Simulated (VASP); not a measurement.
Here is a VASP 6.6.1 calculation.

File INCAR:

```
PREC = Accurate ; ENCUT = 600
EDIFF = 1E-6 ; ISMEAR = 0
SIGMA = 0.1 ; LREAL = False
LASPH = True ; NELM = 120
ALGO = Normal ; ISIF = 2
LWAVE = False ; LCHARG = True
GGA = PE ; LELF = True
LVHAR = True ; NBANDS = 34
GGA_COMPAT = False
```

The input KPOINTS:

```
Automatic mesh
0
Gamma
  4 4 4
```

Contents of POSCAR:

```
CdAgF4
1.0
    3.7456028300      0.0000000000      0.0000000000
    0.0000000000      3.7456028300      0.0000000000
    0.0000000000      0.0000000000      5.2970823200
Cd Ag F
1 1 4
Direct
    0.0000000000      0.0000000000      0.0000000000
    0.5000000000      0.5000000000      0.5000000000
    0.5000000000      0.0000000000      0.2500000000
    0.0000000000      0.5000000000      0.7500000000
    0.5000000000      0.0000000000      0.7500000000
    0.0000000000      0.5000000000      0.2500000000
```

Potentials or basis: VASP PAW PBE potentials, release 64 (Cd, Ag, F).

Run with:

```console
$ cat potpaw_PBE.64/Cd/POTCAR potpaw_PBE.64/Ag/POTCAR potpaw_PBE.64/F/POTCAR > POTCAR
$ mpirun -np 1 vasp_std > vasp.out
```

(1) Predict the pressure.

(2) Predict the band gap on the k mesh.

(3) Predict the largest force.

Results:

(1) 11.6 GPa.

(2) zero (an odd number of electrons rules out a gap without spin polarisation).

(3) 0.141 eV/Å.

Caveat: the k points lie up to 0.42 Å⁻¹ apart, too coarse for converged energies and pressures of a metal; an odd number of electrons without spin polarisation forces a metal; a magnetic or distorted state may lie lower.

Time and hardware: the PBE single point behind this (6 atoms in its input) needed 89 s of wall time on one MPI rank of Intel Xeon 8481C. The host was shared, so the time is rough.
